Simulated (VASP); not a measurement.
A run of VASP 6.6.1 is set up as follows.

File INCAR:

```
SYSTEM = Sb
PREC     = Accurate       ! precision mode
ENCUT    = 520            ! plane-wave cutoff, eV
EDIFF    = 1E-6           ! SCF threshold, eV
ISMEAR   = 0              ! smearing method
SIGMA    = 0.05           ! smearing width, eV
LREAL    = .False.        ! projectors in reciprocal space
LASPH    = .True.         ! aspherical terms in the spheres
NELM     = 80             ! most SCF steps
ALGO     = Normal         ! electronic algorithm
ISIF     = 2              ! what is computed and relaxed
LWAVE    = .False.        ! write WAVECAR
LCHARG   = .False.        ! write CHGCAR
LDIPOL   = .True.       
IDIPOL   = 3            
DIPOL    = 0.5 0.5 0.364
GGA      = PE             ! functional
IVDW     = 12             ! dispersion correction
IBRION   = 2              ! ionic algorithm
NSW      = 40             ! ionic steps
EDIFFG   = -0.003         ! ionic threshold
```

KPOINTS

```
Automatic mesh
0
Gamma
  9 9 1
  0 0 0
```

The input POSCAR:

```
Sb
1.0
    4.0686848921      0.0000000000      0.0000000000
   -2.0343424461      3.5235844766      0.0000000000
    0.0000000000      0.0000000000     20.8000277116
Sb
4
Selective dynamics
Direct
    0.3333333333      0.6666666667      0.2959334015  F F T
    0.6666666667      0.3333333333      0.2163458656  F F F
    1.0000000000      1.0000000000      0.5117537136  F F T
    0.6666666667      1.3333333333      0.4325448251  F F T
```

Potentials or basis: VASP PAW PBE potentials, release 64 (Sb).

Command:

```console
$ cat potpaw_PBE.64/Sb/POTCAR > POTCAR
$ mpirun -np 1 vasp_std > vasp.out
```

What does it give for the energy gained by relaxing?

1.5 meV/atom.

What does it give for the dispersion energy per atom?

-0.336 eV.

Step by step:
| step | energy change (eV) | largest force on free atoms (eV/Å) | pressure (GPa) |
| --- | --- | --- | --- |
| 1 | 0.0000 | 0.1427 | 0.25 |
| 2 | -0.0014 | 0.0814 | 0.17 |
| 3 | -0.0017 | 0.0825 | 0.12 |
| 4 | -0.0017 | 0.0768 | 0.13 |
| 5 | -0.0020 | 0.0518 | 0.12 |
| 6 | -0.0021 | 0.0424 | 0.12 |
| 7 | -0.0023 | 0.0412 | 0.12 |
| 8 | -0.0029 | 0.0369 | 0.13 |
| 9 | -0.0040 | 0.0279 | 0.15 |
| 10 | -0.0055 | 0.0238 | 0.20 |
| 11 | -0.0053 | 0.0378 | 0.29 |
| 12 | -0.0059 | 0.0226 | 0.24 |
| 13 | -0.0053 | 0.0815 | 0.34 |
| 14 | -0.0060 | 0.0072 | 0.26 |
| 15 | -0.0060 | 0.0067 | 0.26 |
| 16 | -0.0059 | 0.0273 | 0.26 |
| 17 | -0.0060 | 0.0012 | 0.26 |

Caveat: the cell differs from its parent crystal (layers slid over each other).

Timing: the PBE+D3(BJ) relaxation behind this (4 atoms in its input) took 11 min on one MPI rank of Intel Xeon 8481C. The host was shared, so the time is rough.
